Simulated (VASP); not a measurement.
# SiC16 in VASP: a series of runs, part 2 of 2

VASP 6.6.1. The steps go on from the part before.

## Step 3: Single point, PBE+D3(BJ), collinear spin

INCAR

```
PREC = Accurate ; ENCUT = 520
EDIFF = 1E-7 ; ISMEAR = 0
SIGMA = 0.05 ; LREAL = Auto
LASPH = True ; NELM = 150
ALGO = Fast ; ISIF = 2
LWAVE = False ; LCHARG = True
ISPIN = 2 ; MAGMOM = 0 0 0 0 0 0 0 0 0 0 0 0 0 0 0 0 2
LORBIT = 11 ; LDIPOL = True
IDIPOL = 3 ; DIPOL = 0.5 0.5 0.310
GGA = PE ; IVDW = 12
LVHAR = True ; LVACPOTAV = True
NBANDS = 52 ; KPAR = 4
```

KPOINTS

```
regular mesh
0
Gamma
  6 6 1
```

POSCAR

```
SiC16
1.0
    4.9298676323      0.0000000000      0.0000000000
    0.0000000000      4.4224271195      0.0000000000
    0.0000000000      0.0000000000     22.6937497910
C Si
16 1
Direct
    0.2500000000      0.4155274488      0.1762599851
    0.7500000000      0.4155274488      0.1762599851
    0.0000000000      0.5195584910      0.2001803947
    0.5000000000      0.5195584910      0.2001803947
    0.0000000000      0.7272227621      0.2480852155
    0.5000000000      0.7272227621      0.2480852155
    0.2500000000      0.8312538043      0.2720056251
    0.7500000000      0.8312538043      0.2720056251
    0.2500000000      0.0442051686      0.3198734326
    0.7500000000      0.0442051686      0.3198734326
    0.0000000000      0.1500808487      0.3425973485
    0.5000000000      0.1500808487      0.3425973485
    0.0000000000      0.3779776253      0.3900566375
    0.5000000000      0.3779776253      0.3900566375
    0.2500000000      0.4764186278      0.4095290499
    0.7500000000      0.4764186278      0.4095290499
    0.3333333333      1.1430852945      0.5593500373
```

Potentials or basis: VASP PAW PBE potentials, release 64 (C, Si).

Command:

```
cat potpaw_PBE.64/C/POTCAR potpaw_PBE.64/Si/POTCAR > POTCAR
mpirun -np 4 vasp_std > vasp.out
```

OUTCAR:

```text
PREC = Accurate
   ENCUT = 520
   EDIFF = 1E-7
   ISMEAR = 0
   LREAL = Auto
   LASPH = True
   NELM = 150
   ISIF = 2
   ISPIN = 2
   LORBIT = 11
   GGA = PE
   IVDW = 12
 IVDW          = 12

 ion  position               nearest neighbor table
   1  0.250  0.416  0.176-   3 1.42   4 1.42
   2  0.750  0.416  0.176-   3 1.42   4 1.42
   3  0.000  0.520  0.200-   5 1.42   2 1.42   1 1.42
   4  0.500  0.520  0.200-   6 1.42   2 1.42   1 1.42
   5  0.000  0.727  0.248-   3 1.42   7 1.42   8 1.42
   6  0.500  0.727  0.248-   4 1.42   7 1.42   8 1.42
   7  0.250  0.831  0.272-   5 1.42   6 1.42   9 1.44
   8  0.750  0.831  0.272-   5 1.42   6 1.42  10 1.44
   9  0.250  0.044  0.320-  11 1.42  12 1.42   7 1.44
  10  0.750  0.044  0.320-  11 1.42  12 1.42   8 1.44
  11  0.000  0.150  0.343-   9 1.42  10 1.42  13 1.48
  12  0.500  0.150  0.343-   9 1.42  10 1.42  14 1.48
  13  0.000  0.378  0.390-  15 1.38  16 1.38  11 1.48
  14  0.500  0.378  0.390-  15 1.38  16 1.38  12 1.48
  15  0.250  0.476  0.410-  13 1.38  14 1.38
  16  0.750  0.476  0.410-  13 1.38  14 1.38
  17  0.333  0.143  0.559-

  LATTYP: Found a simple orthorhombic cell.
 ALAT       =     4.4224271195
 B/A-ratio  =     1.1147425382
 C/A-ratio  =     5.1315147040

  Lattice vectors:

 A1 = (   0.0000000000,  -4.4224271195,   0.0000000000)
 A2 = (   4.9298676323,   0.0000000000,   0.0000000000)
 A3 = (   0.0000000000,   0.0000000000,  22.6937497910)

Analysis of symmetry for initial positions (statically):
=====================================================================
 Subroutine PRICEL returns:
 Original cell was already a primitive cell.

 Routine SETGRP: Setting up the symmetry group for a
 simple orthorhombic supercell.

 Subroutine GETGRP returns: Found  1 space group operations
 (whereof  1 operations were pure point group operations)
 out of a pool of  8 trial point group operations.

The static configuration has the point symmetry C_1 .

Analysis of symmetry for dynamics (positions and initial velocities):
=====================================================================
 Subroutine PRICEL returns:
 Original cell was already a primitive cell.

 Routine SETGRP: Setting up the symmetry group for a
 simple orthorhombic supercell.

 Subroutine GETGRP returns: Found  1 space group operations
 (whereof  1 operations were pure point group operations)
 out of a pool of  8 trial point group operations.

The dynamic configuration has the point symmetry C_1 .

Analysis of structural, dynamic, and magnetic symmetry:
=====================================================================
 Subroutine PRICEL returns:
 Original cell was already a primitive cell.

 Routine SETGRP: Setting up the symmetry group for a
 simple orthorhombic supercell.

 Subroutine GETGRP returns: Found  1 space group operations
 (whereof  1 operations were pure point group operations)
 out of a pool of  8 trial point group operations.

The overall configuration has the point symmetry C_1 .

 Subroutine INISYM returns: Found  1 space group operations
 (whereof  1 operations are pure point group operations),
 and found     1 'primitive' translations

----------------------------------------------------------------------------------------

                                     Primitive cell
[... 133 lines left out ...]
   IALGO  =     68    algorithm
   IMIX   =      4    mixing-type and parameters
     AMIX     =   0.40;   BMIX     =  1.00
     AMIX_MAG =   1.60;   BMIX_MAG =  1.00
  volume/ion in A,a.u.               =      29.10       196.40
  Fermi-wavevector in a.u.,A,eV,Ry     =   0.844845  1.596526  9.711337  0.713763
  Thomas-Fermi vector in A             =   1.959938
   LORBIT       =     11    0 simple, 1 ext, 2 COOP (PROOUT), +10 PAW based schemes
   GGA     = PE    functional components
   LHFCALC =     F    Hartree Fock is set to
   AEXX    =    0.0000 exact exchange contribution
   IVDW    =    12    specifies the selected vdW correction
   LEPSILON=     F    determine dielectric tensor
   LRPA    =     F    only Hartree local field effects (RPA)
 spin polarized calculation
 RMM-DIIS sequential band-by-band and
 Gauss-broadening in eV      SIGMA  =   0.05
  energy-cutoff  :      520.00
  volume of cell :      494.77
 maximum number of plane-waves:     13376
 NGX is ok and might be reduce to    40

 dipolmoment           0.000000      0.000000      0.150626 electrons x Angstroem

 number of electron      68.0000008 magnetization       1.5248436

 dipolmoment           0.000000      0.000000     -0.206171 electrons x Angstroem

 Free energy of the ion-electron system (eV)
  ---------------------------------------------------
  ext. energy  EPLUGINS =         0.00000000
  ---------------------------------------------------
  free energy    TOTEN  =      -136.15114013 eV

  energy without entropy =     -136.13333302  energy(sigma->0) =     -136.14223658

 E-fermi :  -2.1356     XC(G=0):  -4.4159

 val. band max:       -2.1459340437   @ k =   0.0000   0.0000   0.0000
 cond. band min:      -2.1336486567   @ k =   0.0000   0.1667   0.0000
 fundamental gap:      0.0122853870
 Fermi energy:        -2.1355558237

 spin component 1

 k-point     1 :       0.0000    0.0000    0.0000
  band No.  band energies     occupation
      1     -21.2388      1.00000
      2     -20.1401      1.00000
      3     -18.5153      1.00000
      4     -17.0048      1.00000
      5     -16.9474      1.00000
      6     -16.6428      1.00000
[... 969 lines left out ...]
     45       3.9356      0.00000
     46       4.3252      0.00000
 Fermi energy:        -2.1355558237

 spin component 2

 k-point     1 :       0.0000    0.0000    0.0000
  band No.  band energies     occupation
      1     -21.2542      1.00000
      2     -20.1617      1.00000
      3     -18.5430      1.00000
      4     -17.0152      1.00000
      5     -16.9588      1.00000
      6     -16.6677      1.00000
[... 969 lines left out ...]
     45       4.3882      0.00000
     46       4.6853      0.00000
 [bands above 46 left out]

------------------------ aborting loop because EDIFF is reached ----------------------------------------

 Edisp (eV)   -2.03715

 E8    (eV) :    -0.6097

  FORCE on cell =-STRESS in cart. coord.  units (eV):
  Direction    XX          YY          ZZ          XY          YZ          ZX
  --------------------------------------------------------------------------------------
  -------------------------------------------------------------------------------------
  Total       2.57501    -2.28451    -1.68225     0.03114    -0.24835    -0.00973
  in kB       8.33849    -7.39778    -5.44752     0.10085    -0.80421    -0.03151
  external pressure =       -1.50 kB  Pullay stress =        0.00 kB

 VOLUME and BASIS-vectors are now :
 -----------------------------------------------------------------------------
  energy-cutoff  :      520.00
  volume of cell :      494.77
      direct lattice vectors                 reciprocal lattice vectors
     4.929867632  0.000000000  0.000000000     0.202845203  0.000000000  0.000000000
     0.000000000  4.422427120  0.000000000     0.000000000  0.226120176  0.000000000
     0.000000000  0.000000000 22.693749791     0.000000000  0.000000000  0.044064996

 POSITION                                       TOTAL-FORCE (eV/Angst)
 -----------------------------------------------------------------------------------
      1.23247      1.83764      4.00000         0.000032      1.245663      1.628586
      3.69740      1.83764      4.00000        -0.000854      1.268867      1.604411
      0.00000      2.29771      4.54284        -0.009519     -1.949531     -2.380829
      2.46493      2.29771      4.54284         0.010895     -1.946345     -2.376550
      0.00000      3.21609      5.62998        -0.010345      0.824843      0.991831
      2.46493      3.21609      5.62998         0.010749      0.823713      0.990034
[... 9 lines left out ...]
      3.69740      2.10693      9.29375         0.000265      0.021457      0.055366
      1.64329      0.63278     12.69375        -0.001594      0.069934     -0.292979
 -----------------------------------------------------------------------------------
    total drift:                               -0.000951     -0.018636     -0.034994

  FREE ENERGIE OF THE ION-ELECTRON SYSTEM (eV)
  ---------------------------------------------------
  free  energy   TOTEN  =      -138.1882921255 eV

  energy  without entropy=     -138.1704850130  energy(sigma->0) =     -138.17938857

 vacuum level on the upper side and lower side of the slab         2.412         4.124

 total charge

# of ion       s       p       d       tot
------------------------------------------
    1        0.925   1.515   0.000   2.439
    2        0.924   1.515   0.000   2.440
    3        0.863   1.776   0.000   2.639
    4        0.863   1.776   0.000   2.639
    5        0.868   1.762   0.000   2.630
    6        0.868   1.762   0.000   2.630
[... 9 lines left out ...]
   16        0.892   1.623   0.000   2.515
   17        0.956   0.532   0.000   1.487
--------------------------------------------------
tot         14.968  28.097   0.000  43.065

 magnetization (x)

# of ion       s       p       d       tot
------------------------------------------
    1        0.000   0.000   0.000   0.000
    2        0.001   0.001   0.000   0.001
    3       -0.000  -0.001   0.000  -0.001
    4       -0.000  -0.001   0.000  -0.001
    5        0.000   0.004   0.000   0.004
    6        0.000   0.003   0.000   0.003
[... 9 lines left out ...]
   16       -0.059  -0.424   0.000  -0.484
   17        0.007   0.506   0.000   0.513
--------------------------------------------------
tot         -0.002   0.361   0.000   0.359
```

It took 40 min on 4 MPI ranks of Oxide Virtual Turin-like, shared host; peak memory 1.2 GiB.

Results:

```
Free energy                                           : -138.1883 eV
Largest force                                         : 3.077 eV/Å
Net moment                                            : 1.52 μB per cell
Site moments                                          : C +0.00, -0.00, -0.01, +0.02, -0.02, +0.32, -0.48 (each value once); Si +0.51 μB
Valence electrons inside the program's atomic spheres : C 2.44, 2.64, 2.63, 2.65, 2.62, 2.66, 2.52 (each value once); Si 1.49
Dispersion energy per atom                            : -0.120 eV
```

Forces on the atoms (eV/Å):
```
C    0.000  1.246  1.629
C   -0.001  1.269  1.604
C   -0.010 -1.950 -2.381
C    0.011 -1.946 -2.377
C   -0.010  0.825  0.992
C    0.011  0.824  0.990
C   -0.001 -0.107 -0.184
C    0.002 -0.126 -0.199
C   -0.010 -0.029 -0.109
C    0.011 -0.049 -0.079
C   -0.036  0.185  0.214
C    0.040  0.219  0.226
C   -0.052 -0.136 -0.309
C    0.048 -0.147 -0.351
C    0.000 -0.169  0.571
C    0.000  0.021  0.055
Si  -0.002  0.070 -0.293
```

Levels at points of the mesh, in eV from the Fermi level:
Spin up:
```tsv
k point	band 30	band 31	band 32	band 33	band 34	band 35	band 36	band 37	band 38	band 39
(0.00, 0.00, 0.00)	-1.77	-1.62	-0.40	-0.34	-0.01	0.13	0.44	0.65	0.75	1.03
(0.50, 0.00, 0.00)	-1.96	-1.86	-1.53	-0.85	-0.11	-0.09	-0.07	0.64	0.81	2.54
(0.00, 0.50, 0.00)	-1.97	-1.63	-0.95	-0.34	-0.11	0.05	0.30	0.45	0.70	0.97
(0.50, 0.50, 0.00)	-1.54	-1.07	-1.02	-0.72	-0.45	-0.05	-0.04	0.10	0.66	2.15
```
Spin down:
```csv
k point,band 30,band 31,band 32,band 33,band 34,band 35,band 36,band 37
"(0.00, 0.00, 0.00)",-1.77,-1.73,-0.34,-0.14,0.03,0.35,1.02,1.39
"(0.50, 0.00, 0.00)",-1.98,-1.92,-1.64,-0.10,-0.07,0.27,0.61,1.57
"(0.00, 0.50, 0.00)",-1.97,-1.71,-0.34,-0.15,0.00,0.12,0.73,0.94
"(0.50, 0.50, 0.00)",-1.62,-1.10,-1.09,-0.05,-0.03,0.16,0.79,1.05
```

Caveat: a moment this small can come from the mesh or the smearing.
